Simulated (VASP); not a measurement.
# CdSe (P6_3mc) in VASP: a series of runs

The runs below take CdSe through single point, with r2SCAN.

Program: VASP 6.6.1. These are calculated values, not measurements. Logs are shortened: lines on timing, memory, paths and dates and some standing lists are left out, and cuts for length are marked.

**1. The cell of the first run**

Symmetry: P6_3mc, No. 186, hexagonal system. Conventional cell: a = 4.302 Å, b = 4.302 Å, c = 7.021 Å, α = 90.00°, β = 90.00°, γ = 120.00°. Cd (site symmetry 3m) has 4 Se at 2.63 to 2.64 Å within 3.5 Å. Within 3.5 Å of Se (site symmetry 3m) lie 4 Cd at 2.63 to 2.64 Å.

**2. Single point, r2SCAN (atoms moved along the polar distortion)**

POSCAR

```
CdSe
1.0
    4.3021423044      0.0000000000      0.0000000000
   -2.1510711522      3.7257645263      0.0000000000
    0.0000000000      0.0000000000      7.0214577968
Cd Se
2 2
Direct
    0.3333333333      0.6666666667      0.0001348960
    0.6666666667      0.3333333333      0.5001348960
    0.3333333333      0.6666666667      0.3758651040
    0.6666666667      0.3333333333      0.8758651040
```

INCAR.step1

```
SYSTEM = CdSe
  ALGO = Normal
  EDIFF = 1E-4
  ENCUT = 520
  GGA = PE
  ISMEAR = 0
  LASPH = .True.
  LCHARG = .False.
  LREAL = .False.
  LWAVE = .True.
  NBANDS = 26
  NELM = 60
  PREC = Accurate
  SIGMA = 0.01
```

INCAR.step2

```
SYSTEM = CdSe
  ALGO = Normal
  EDIFF = 1E-6
  ENCUT = 520
  ISIF = 2
  ISMEAR = 0
  ISTART = 1
  LASPH = .True.
  LCHARG = .False.
  LMIXTAU = .True.
  LREAL = .False.
  LWAVE = .False.
  METAGGA = R2SCAN
  NBANDS = 26
  NELM = 60
  PREC = Accurate
  SIGMA = 0.01
```

KPOINTS

```
k-points
0
Gamma
  9 9 6
  0 0 0
```

Potentials or basis: VASP PAW PBE potentials, release 64 (Cd, Se).

Run with:

```sh
> cat potpaw_PBE.64/Cd/POTCAR potpaw_PBE.64/Se/POTCAR > POTCAR
> cp INCAR.step1 INCAR
> mpirun -np 1 vasp_std > vasp.out
> cp INCAR.step2 INCAR
> mpirun -np 1 vasp_std > vasp.out
```

OUTCAR:

```text
SYSTEM = CdSe
   EDIFF = 1E-6
   ENCUT = 520
   ISIF = 2
   ISMEAR = 0
   ISTART = 1
   LASPH = .True.
   LREAL = .False.
   METAGGA = R2SCAN
   NELM = 60
   PREC = Accurate

 ion  position               nearest neighbor table
   1  0.333  0.667  0.000-   4 2.63   4 2.63   4 2.63   3 2.64
   2  0.667  0.333  0.500-   3 2.63   3 2.63   3 2.63   4 2.64
   3  0.333  0.667  0.376-   2 2.63   2 2.63   2 2.63   1 2.64
   4  0.667  0.333  0.876-   1 2.63   1 2.63   1 2.63   2 2.64

  LATTYP: Found a hexagonal cell.
 ALAT       =     4.3021423044
 C/A-ratio  =     1.6320840409

  Lattice vectors:

 A1 = (   4.3021423044,   0.0000000000,   0.0000000000)
 A2 = (  -2.1510711522,   3.7257645263,   0.0000000000)
 A3 = (   0.0000000000,   0.0000000000,   7.0214577968)

Analysis of symmetry for initial positions (statically):
=====================================================================
 Subroutine PRICEL returns:
 Original cell was already a primitive cell.

 Routine SETGRP: Setting up the symmetry group for a
 hexagonal supercell.

 Subroutine GETGRP returns: Found 12 space group operations
 (whereof  6 operations were pure point group operations)
 out of a pool of 24 trial point group operations.

The static configuration has the point symmetry C_3v.
 The point group associated with its full space group is C_6v.

Analysis of symmetry for dynamics (positions and initial velocities):
=====================================================================
 Subroutine PRICEL returns:
 Original cell was already a primitive cell.

 Routine SETGRP: Setting up the symmetry group for a
 hexagonal supercell.

 Subroutine GETGRP returns: Found 12 space group operations
 (whereof  6 operations were pure point group operations)
 out of a pool of 24 trial point group operations.

The dynamic configuration has the point symmetry C_3v.
 The point group associated with its full space group is C_6v.

 Subroutine INISYM returns: Found 12 space group operations
 (whereof  6 operations are pure point group operations),
 and found     1 'primitive' translations

----------------------------------------------------------------------------------------

                                     Primitive cell

  volume of cell :     112.5453

  direct lattice vectors                    reciprocal lattice vectors
     4.302142304  0.000000000  0.000000000     0.232442334  0.134200644  0.000000000
    -2.151071152  3.725764526  0.000000000     0.000000000  0.268401289  0.000000000
     0.000000000  0.000000000  7.021457797     0.000000000  0.000000000  0.142420567

  length of vectors
     4.302142304  4.302142304  7.021457797     0.268401289  0.268401289  0.142420567

  position of ions in fractional coordinates (direct lattice)
     0.333333333  0.666666667  0.000134896
     0.666666667  0.333333333  0.500134896
     0.333333333  0.666666667  0.375865104
     0.666666667  0.333333333  0.875865104

  ion indices of the primitive-cell ions
   primitive index   ion index
                 1           1
                 2           2
                 3           3
                 4           4

----------------------------------------------------------------------------------------

 KPOINTS: k-points

Automatic generation of k-mesh.
 Grid dimensions read from file:
 generate k-points for:    9    9    6

 Generating k-lattice:

  Cartesian coordinates                     Fractional coordinates (reciprocal lattice)
     0.025826926  0.014911183  0.000000000     0.111111111 -0.000000000  0.000000000
     0.000000000  0.029822365  0.000000000     0.000000000  0.111111111  0.000000000
     0.000000000  0.000000000  0.023736761     0.000000000  0.000000000  0.166666667

  Length of vectors
     0.029822365  0.029822365  0.023736761

  Shift w.r.t. Gamma in fractional coordinates (k-lattice)
     0.000000000  0.000000000  0.000000000

 Subroutine IBZKPT returns following result:
 ===========================================

 Found     48 irreducible k-points:

 Following reciprocal coordinates:
            Coordinates               Weight
  0.000000  0.000000  0.000000      1.000000
  0.111111 -0.000000  0.000000      6.000000
  0.222222 -0.000000  0.000000      6.000000
  0.333333 -0.000000  0.000000      6.000000
  0.444444 -0.000000  0.000000      6.000000
  0.111111  0.111111  0.000000      6.000000
[... 16 lines left out ...]
  0.333333  0.222222  0.166667     24.000000
  0.333333  0.333333  0.166667      4.000000
 [... further k-points ...]
   k-points           NKPTS =     48   k-points in BZ     NKDIM =     48   number of bands    NBANDS=     26
   number of dos      NEDOS =    301   number of ions     NIONS =      4
   total plane-waves  NPLWV =  55296
   dimension x,y,z NGX =    32 NGY =   32 NGZ =   54
   dimension x,y,z NGXF=    64 NGYF=   64 NGZF=  108
   ions per type =               2   2
   NGX,Y,Z   is equivalent  to a cutoff of  12.37, 12.37, 12.79 a.u.
   NGXF,Y,Z  is equivalent  to a cutoff of  24.73, 24.73, 25.57 a.u.
 SYSTEM =  CdSe
   PREC   = accura    normal or accurate (medium, high low for compatibility)
   ISTART =      1    job   : 0-new  1-cont  2-samecut
   ICHARG =      0    charge: 1-file 2-atom 10-const
   ISPIN  =      1    spin polarized calculation?
   LNONCOLLINEAR =      F non collinear calculations
   LSORBIT =      F    spin-orbit coupling
   LASPH  =      T    aspherical Exc in radial PAW
   ENCUT  =  520.0 eV  38.22 Ry    6.18 a.u.   8.00  8.00 13.06*2*pi/ulx,y,z
   NELM   =     60;   NELMIN=  2; NELMDL=  0     # of ELM steps
   EDIFF  = 0.1E-05   stopping-criterion for ELM
   LREAL  =      F    real-space projection
   EDIFFG = 0.1E-04   stopping-criterion for IOM
   NSW    =      0    number of steps for IOM
   IBRION =     -1    ionic relax: 0-MD 1-quasi-New 2-CG
   NFREE  =      0    steps in history (QN), initial steepest desc. (CG)
   ISIF   =      2    stress and relaxation
   ISYM   =      2    0-nonsym 1-usesym 2-fastsym
   POTIM  = 0.5000    time-step for ionic-motion
   TEBEG  =    0.0;   TEEND  =   0.0 temperature during run
   PSTRESS=    0.0 pullay stress
   NELECT =      36.0000    total number of electrons
   NUPDOWN=      -1.0000    fix difference up-down
   EMIN   =  10.00;   EMAX   =-10.00  energy-range for DOS
   EFERMI =   0.00;   METHOD = LEGACY
   ISMEAR =     0;   SIGMA  =   0.01  broadening in eV -4-tet -1-fermi 0-gaus
   EFERMI_NEDOS =   21; number of points for ismear=-14 and -15
   IALGO  =     38    algorithm
   IMIX   =      4    mixing-type and parameters
     AMIX     =   0.40;   BMIX     =  1.00
     AMIX_MAG =   1.60;   BMIX_MAG =  1.00
  volume/ion in A,a.u.               =      28.14       189.87
  Fermi-wavevector in a.u.,A,eV,Ry     =   1.119609  2.115755 17.055244  1.253525
  Thomas-Fermi vector in A             =   2.256250
   LORBIT       =      0    0 simple, 1 ext, 2 COOP (PROOUT), +10 PAW based schemes
   METAGGA = R2SCAN    functional components
   LHFCALC =     F    Hartree Fock is set to
   AEXX    =    0.0000 exact exchange contribution
   IVDW    =     0    specifies the selected vdW correction
   LEPSILON=     F    determine dielectric tensor
   LRPA    =     F    only Hartree local field effects (RPA)
 non-spin polarized calculation
 Gauss-broadening in eV      SIGMA  =   0.01
  energy-cutoff  :      520.00
  volume of cell :      112.55
 maximum number of plane-waves:      3048
 NGX is ok and might be reduce to    32
   NGX = 15   NGY = 15   NGZ = 27

 number of electron      35.9999998 magnetization

 Free energy of the ion-electron system (eV)
  ---------------------------------------------------
  ext. energy  EPLUGINS =         0.00000000
  ---------------------------------------------------
  free energy    TOTEN  =       -71.81569767 eV

  energy without entropy =      -71.81569767  energy(sigma->0) =      -71.81569767

 E-fermi :   0.6907     XC(G=0):  -9.4197

 val. band max:        0.6450521307   @ k =   0.0000   0.0000   0.0000
 cond. band min:       1.7993376329   @ k =   0.0000   0.0000   0.0000
 fundamental gap:      1.1542855022
 Fermi energy:         0.6906913591

 k-point     1 :       0.0000    0.0000    0.0000
  band No.  band energies     occupation
      1     -12.3809      2.00000
      2     -11.9963      2.00000
      3      -7.5123      2.00000
      4      -7.5057      2.00000
      5      -7.5057      2.00000
      6      -7.4320      2.00000
[... 18 lines left out ...]
     25       8.2270      0.00000
     26       8.7963      0.00000

 k-point     2 :       0.1111   -0.0000    0.0000
  band No.  band energies     occupation
      1     -12.3419      2.00000
      2     -11.9784      2.00000
      3      -7.5003      2.00000
      4      -7.4912      2.00000
      5      -7.4741      2.00000
      6      -7.4139      2.00000
[... 18 lines left out ...]
     25       8.5295      0.00000
     26       8.5443      0.00000

 k-point     3 :       0.2222   -0.0000    0.0000
  band No.  band energies     occupation
      1     -12.2393      2.00000
      2     -11.9357      2.00000
      3      -7.4683      2.00000
      4      -7.4575      2.00000
      5      -7.3884      2.00000
      6      -7.3615      2.00000
[... 18 lines left out ...]
     25       8.4397      0.00000
     26       9.1705      0.00000

 k-point     4 :       0.3333   -0.0000    0.0000
  band No.  band energies     occupation
      1     -12.1128      2.00000
      2     -11.8951      2.00000
      3      -7.4385      2.00000
      4      -7.4266      2.00000
      5      -7.3144      2.00000
      6      -7.3049      2.00000
[... 18 lines left out ...]
     25       8.9581      0.00000
     26       9.5302      0.00000
[... 496 lines left out ...]
      1     -12.0392      2.00000
      2     -11.8931      2.00000
      3      -7.4249      2.00000
      4      -7.3965      2.00000
      5      -7.3119      2.00000
      6      -7.2951      2.00000
[... 18 lines left out ...]
     25       8.7509      0.00000
     26       9.7944      0.00000

 k-point    23 :       0.3333    0.2222    0.1667
  band No.  band energies     occupation
      1     -11.9609      2.00000
      2     -11.8878      2.00000
      3      -7.4229      2.00000
      4      -7.3660      2.00000
      5      -7.2973      2.00000
      6      -7.2699      2.00000
[... 18 lines left out ...]
     25       9.2950      0.00000
     26       9.9778      0.00000

 k-point    24 :       0.3333    0.3333    0.1667
  band No.  band energies     occupation
      1     -11.9102      2.00000
      2     -11.9102      2.00000
      3      -7.4267      2.00000
      4      -7.3214      2.00000
      5      -7.3214      2.00000
      6      -7.2636      2.00000
[... 18 lines left out ...]
     25       9.6727      0.00000
     26       9.6727      0.00000

 [... further k-points ...]
[... 5 lines left out ...]
  --------------------------------------------------------------------------------------
  -------------------------------------------------------------------------------------
  Total        1.1748594      1.1748594      1.1648721      0.0000000      0.0000000      0.0000000
  in kB       16.7251108     16.7251108     16.5829331      0.0000000      0.0000000      0.0000000
  external PRESSURE =      16.6777182 kB  Pullay stress =       0.0000000 kB

 VOLUME and BASIS-vectors are now :
 -----------------------------------------------------------------------------
  energy-cutoff  :      520.00
  volume of cell :      112.55
      direct lattice vectors                 reciprocal lattice vectors
     4.302142304  0.000000000  0.000000000     0.232442334  0.134200644  0.000000000
    -2.151071152  3.725764526  0.000000000     0.000000000  0.268401289  0.000000000
     0.000000000  0.000000000  7.021457797     0.000000000  0.000000000  0.142420567

 POSITION                                       TOTAL-FORCE (eV/Angst)
 -----------------------------------------------------------------------------------
     -0.00000      2.48384      0.00095         0.000000     -0.000000      0.003130
      2.15107      1.24192      3.51168        -0.000000      0.000000      0.003130
     -0.00000      2.48384      2.63912        -0.000000      0.000000     -0.003130
      2.15107      1.24192      6.14985        -0.000000      0.000000     -0.003130
 -----------------------------------------------------------------------------------
    total drift:                               -0.000000      0.000000     -0.002567

  FREE ENERGIE OF THE ION-ELECTRON SYSTEM (eV)
  ---------------------------------------------------
  free  energy   TOTEN  =       -71.8156976718 eV

  energy  without entropy=      -71.8156976718  energy(sigma->0) =      -71.81569767
```

Wall time 7.7 min (1 thread of Intel Xeon 6975P-C (Granite Rapids), shared host); peak memory 0.32 GiB.

Results:

- Free energy: -71.8157 eV
- Pressure: 1.7 GPa
- Largest force: 0.003 eV/Å
- Band gap on the k mesh: 1.15 eV

Forces in eV/Å, atoms in the order of the input:
```
Cd   0.000  0.000  0.003
Cd   0.000  0.000  0.003
Se   0.000  0.000 -0.003
Se   0.000  0.000 -0.003
```

Caveat: the cell differs from its parent crystal (atoms moved along the polar distortion); the PAW data sets were made with another functional, which shifts forces and pressure a little.

**3. Single point, r2SCAN (atoms moved along the polar distortion)**

POSCAR

```
CdSe
1.0
    4.3021423044      0.0000000000      0.0000000000
   -2.1510711522      3.7257645263      0.0000000000
    0.0000000000      0.0000000000      7.0214577968
Cd Se
2 2
Direct
    0.3333333333      0.6666666667     -0.0091853384
    0.6666666667      0.3333333333      0.4908146616
    0.3333333333      0.6666666667      0.3851853384
    0.6666666667      0.3333333333      0.8851853384
```

INCAR.step1

```
SYSTEM = CdSe
ALGO = Normal
EDIFF = 1E-4
ENCUT = 520
GGA = PE
ISMEAR = 0
LASPH = .TRUE.
LCHARG = .FALSE.
LREAL = .FALSE.
LWAVE = .TRUE.
NBANDS = 26
NELM = 100
PREC = Accurate
SIGMA = 0.01
```

INCAR.step2

```
SYSTEM = CdSe
ALGO = Normal
EDIFF = 1E-6
ENCUT = 520
ISIF = 2
ISMEAR = 0
ISTART = 1
LASPH = .TRUE.
LCHARG = .FALSE.
LMIXTAU = .TRUE.
LREAL = .FALSE.
LWAVE = .FALSE.
METAGGA = R2SCAN
NBANDS = 26
NELM = 100
PREC = Accurate
SIGMA = 0.01
```

KPOINTS

```
k-points
0
G
  9 9 6
  0 0 0
```

Potentials or basis: VASP PAW PBE potentials, release 64 (Cd, Se).

Run with:

```sh
> cat potpaw_PBE.64/Cd/POTCAR potpaw_PBE.64/Se/POTCAR > POTCAR
> cp INCAR.step1 INCAR
> mpirun -np 1 vasp_std > vasp.out
> cp INCAR.step2 INCAR
> mpirun -np 1 vasp_std > vasp.out
```

Run time: 6.7 min. Hardware: 1 thread of Intel Xeon 6975P-C (Granite Rapids), shared host; peak memory 0.32 GiB.

Results (log left out):

```
Free energy            : -71.7448 eV
Pressure               : 2.0 GPa
Largest force          : 0.489 eV/Å
Band gap on the k mesh : 1.21 eV
```

Forces in eV/Å, atoms in the order of the input:
```
Cd   0.000  0.000  0.489
Cd   0.000  0.000  0.489
Se   0.000  0.000 -0.489
Se   0.000  0.000 -0.489
```

Stress tensor (GPa, compression positive):
```
 3.27  0.00  0.00
 0.00  3.27  0.00
 0.00  0.00 -0.49
```

Levels at points of the mesh, in eV from the valence-band top:
| k point | band 16 | band 17 | band 18 | band 19 | band 20 | band 21 |
| --- | --- | --- | --- | --- | --- | --- |
| (0.00, 0.00, 0.00) | -0.01 | -0.01 | 0.00 | 1.21 | 2.49 | 6.39 |
| (0.00, 0.00, 0.50) | -0.36 | -0.36 | -0.36 | 2.74 | 2.74 | 6.27 |

Caveat: the cell differs from its parent crystal (atoms moved along the polar distortion); the PAW data sets were made with another functional, which shifts forces and pressure a little.

[end of part 1 of 2]
